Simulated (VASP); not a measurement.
## BaHgI4: single point with PBE

BaHgI4:

```
Ba Hg I
1.0
     5.37862    0.00000    0.00000
     0.00000    5.37862    0.00000
     0.00000    0.00000   10.24399
Ba Hg I
1 1 4
Direct
  0.00000 0.00000 0.43214
  0.00000 0.00000 0.03411
  0.00000 0.50000 0.17137
  0.50000 0.00000 0.17137
  0.00000 0.00000 0.76766
  0.50000 0.50000 0.50703
```

The cell was generated, and may not be a known phase.

```yaml
Program: VASP 6.6.1
Task: single point
Functional: PBE
Potentials_or_basis: VASP PAW PBE potentials, release 64 (Ba_sv, Hg, I)
Cutoff: 500 eV
k_mesh: 4 × 4 × 2
Occupations: gaussian, width 0.1 eV
Spin: no spin polarisation
Dipole_correction: no
Further_INCAR_settings: ALGO = Normal; EDIFF = 1e-06; NBANDS = 34
```

| Item | Value |
| --- | --- |
| Pressure | 0.1 GPa |
| Largest force | 0.048 eV/Å |
| Band gap on the k mesh | zero (bands 25 and 26 overlap by 0.55 eV) |

Forces in eV/Å, atoms in the order of the input:
```
Ba   0.000  0.000 -0.039
Hg   0.000  0.000  0.020
I    0.000  0.000 -0.008
I    0.000  0.000 -0.008
I    0.000  0.000  0.048
I    0.000  0.000 -0.013
```

Levels at points of the mesh, in eV from the Fermi level:
| k point | band 21 | band 22 | band 23 | band 24 | band 25 | band 26 | band 27 | band 28 | band 29 | band 30 |
| --- | --- | --- | --- | --- | --- | --- | --- | --- | --- | --- |
| (0.00, 0.00, 0.00) | -1.19 | -1.19 | -0.92 | -0.60 | -0.60 | -0.49 | 2.55 | 2.58 | 3.22 | 3.47 |
| (0.50, 0.00, 0.00) | -1.54 | -1.49 | -1.42 | -1.21 | -0.78 | 1.33 | 3.26 | 3.57 | 3.73 | 4.47 |
| (0.50, 0.50, 0.00) | -1.12 | -1.12 | -1.09 | -0.40 | 0.06 | 1.28 | 3.26 | 3.26 | 3.59 | 3.81 |
| (0.00, 0.00, 0.50) | -1.22 | -1.06 | -1.06 | -0.63 | -0.63 | -0.02 | 2.57 | 2.60 | 3.17 | 3.17 |
| (0.50, 0.00, 0.50) | -1.58 | -1.42 | -1.39 | -1.16 | -0.72 | 1.19 | 3.27 | 3.48 | 3.52 | 3.87 |
| (0.50, 0.50, 0.50) | -1.31 | -1.31 | -1.08 | -0.40 | 0.06 | 0.77 | 3.55 | 3.67 | 3.68 | 3.68 |

Run time: 3.5 min on 1 thread of Intel Xeon 8481C, on a shared host, peak memory 0.41 GiB.

Caveat: spin-orbit coupling is left out, which moves the levels of the heavy elements.
